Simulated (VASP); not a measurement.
BAs, 4 atoms in the cell. The cell holds a slab with vacuum, 4 atoms: a = 3.375 Å, b = 3.375 Å, c = 17.500 Å, α = 90.00°, β = 90.00°, γ = 120.00°. 

* Program: VASP 6.6.1
* Task: single point
* Functional: PBE
* Dispersion: D3(BJ)
* Potentials or basis: VASP PAW PBE potentials, release 64 (B, As)
* Cutoff: 420 eV
* k mesh: 9 × 9 × 1
* Occupations: gaussian, width 0.05 eV
* Spin: no spin polarisation
* Dipole correction: yes
* Further INCAR settings: ALGO = Normal; EDIFF = 1e-06; NBANDS = 16; NELMDL = -8

Potentials or basis: VASP PAW PBE potentials, release 64 (B, As).

Launch:

```console
$ cat potpaw_PBE.64/B/POTCAR potpaw_PBE.64/As/POTCAR > POTCAR
$ mpirun -np 1 vasp_std > vasp.out
```

Hardware: 1 thread of Intel Xeon 8259CL, on a shared host.

Question: How long does it take, and how much memory?

Answer: It took 74 s on 1 thread of Intel Xeon 8259CL, with other jobs on the host, peak memory 0.25 GiB. Counts: scf iterations 22, k points 12.
